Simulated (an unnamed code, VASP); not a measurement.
## Two plane-wave programs on Cu2O

Contents of POSCAR:

```
Cu2O
1.0
    4.3734627071      0.0000000000      0.0000000000
    0.0000000000      4.3734627071      0.0000000000
    0.0000000000      0.0000000000      4.3734627071
Cu O
4 2
Direct
    0.2500000000      0.2500000000      0.7500000000
    0.7500000000      0.2500000000      0.2500000000
    0.2500000000      0.7500000000      0.2500000000
    0.7500000000      0.7500000000      0.7500000000
    0.5000000000      0.5000000000      0.5000000000
    0.0000000000      0.0000000000      0.0000000000
```

INCAR.step1

```
PREC = Accurate
ENCUT = 520
EDIFF = 1E-5
ISMEAR = 0
SIGMA = 0.01
LREAL = F
LASPH = T
NELM = 120
ALGO = Normal
ISIF = 2
LWAVE = T
LCHARG = F
NBANDS = 37
GGA = PE
GGA_COMPAT = F
KPAR = 4
```

File INCAR.step2:

```
PREC = Accurate
ENCUT = 520
EDIFF = 1E-6
ISMEAR = 0
SIGMA = 0.01
LREAL = F
LASPH = T
NELM = 120
ALGO = Normal
ISIF = 2
LWAVE = F
LCHARG = F
GGA = PE
LHFCALC = T
HFSCREEN = 0.2079
PRECFOCK = Normal
NBANDS = 37
ISTART = 1
GGA_COMPAT = F
KPAR = 4
```

KPOINTS

```
Automatic mesh
0
Gamma
  4 4 4
```

Input for the unnamed code:

```yaml
crystal:
  lattice:
    - [4.3734627071, 0.0, 0.0]
    - [0.0, 4.3734627071, 0.0]
    - [0.0, 0.0, 4.3734627071]
  atoms:
    - { symbol: Cu, position: [0.25, 0.25, 0.75] }
    - { symbol: Cu, position: [0.75, 0.25, 0.25] }
    - { symbol: Cu, position: [0.25, 0.75, 0.25] }
    - { symbol: Cu, position: [0.75, 0.75, 0.75] }
    - { symbol: O, position: [0.5, 0.5, 0.5] }
    - { symbol: O, position: [0.0, 0.0, 0.0] }
kpoints:
  mp_grid: { grid: [4, 4, 4] }
  band_path:
    path: [[0.0, 0.0, 0.0], [0.0, 0.5, 0.0], [0.5, 0.5, 0.0], [0.5, 0.5, 0.5]]
    npoints: 1
hamiltonian:
  xc: hse06
scf:
  occupations: { method: fixed }
  n_extra_bands: 5
output:
  forces: true
  stress: true
  eigenvalues: true
```

Change from the starting cell: strain +3.0%.

Alike in both runs: task single point; functional HSE06; k mesh 4 × 4 × 4; no spin polarisation.

|  | VASP | unnamed code |
| --- | --- | --- |
| version | VASP 6.6.1 | unnamed code |
| potentials or method | VASP PAW PBE potentials, release 64 (Cu, O) | plane waves, PAW |
| plane-wave cutoff (eV) | 520 | 420 |
| occupations | gaussian, width 0.01 eV | fixed |
| valence electrons in the cell | 56 | 88 |

```csv
,VASP,unnamed code,unnamed code less VASP
gap on the k mesh at the Fermi level (eV),1.81,1.80,-0.010
pressure (GPa),-5.6,-6.2,-0.55
```

VASP's potentials hold 56 valence electrons a cell and the unnamed code's 88, so a difference there can come from the potentials and not from the codes. The unnamed code's warnings: stress exchange threshold loose, stress scf threshold loose.

Run times:

|  | unnamed code | VASP |
| --- | --- | --- |
| wall time | 21 s | not given |
| run on | 2 threads | 4 cores (one MPI rank each) |
| processor | AMD EPYC 7R13 (Zen 3) | AMD EPYC 7R13 (Zen 3) |
| GPUs | 1 NVIDIA H100 GPU | none |
| launch command | not recorded | `mpirun -np 4 vasp_std > vasp.out` |

Each time is that of a single run on a host shared with other jobs, which can slow it. A run may also have computed things that aren't shown. The unnamed code was a development build. These times show the scale of the cost.
